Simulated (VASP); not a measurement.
**Hf: electric field gradients with PBE**

Hf:

```
Hf
1.0
     0.00000    2.27917    2.27917
     2.27917    0.00000    2.27917
     2.27917    2.27917    0.00000
Hf
1
Direct
  0.00000 0.00000 0.00000
```

This cell differs from its parent crystal: volume scaled by 1.05.

- Program: VASP 6.6.1
- Task: electric field gradients
- Functional: PBE
- Potentials or basis: VASP PAW PBE potentials, release 64 (Hf_pv)
- Cutoff: 520 eV
- k mesh: 13 × 13 × 13
- Occupations: fermi-dirac, width 0.05 eV
- Spin: no spin polarisation
- Dipole correction: no
- Further INCAR settings: ALGO = Normal; EDIFF = 1e-08; NBANDS = 11

```json
{"Pressure": "-5.0 GPa", "Band gap on the k mesh": "zero (band 5 reaches 5.73 eV, above the bottom of band 6 at 3.84 eV)"}
```

Levels at points of the mesh, in eV from the Fermi level:
```
           k point  band 2  band 3  band 4  band 5  band 6  band 7  band 8  band 9
(0.00, 0.00, 0.00)  -30.21  -30.21   -7.00    1.38    1.38    1.38    3.97    3.97
```

It took 13 s on 1 thread of Intel(R) Xeon(R) Platinum 8488C (Sapphire Rapids) (shared host), peak memory 0.15 GiB.

Caveat: without QUAD_EFG the Cq values of the log hold for a quadrupole moment of 1 mb, not for the nuclei; spin-orbit coupling is left out, which moves the levels of the heavy elements.
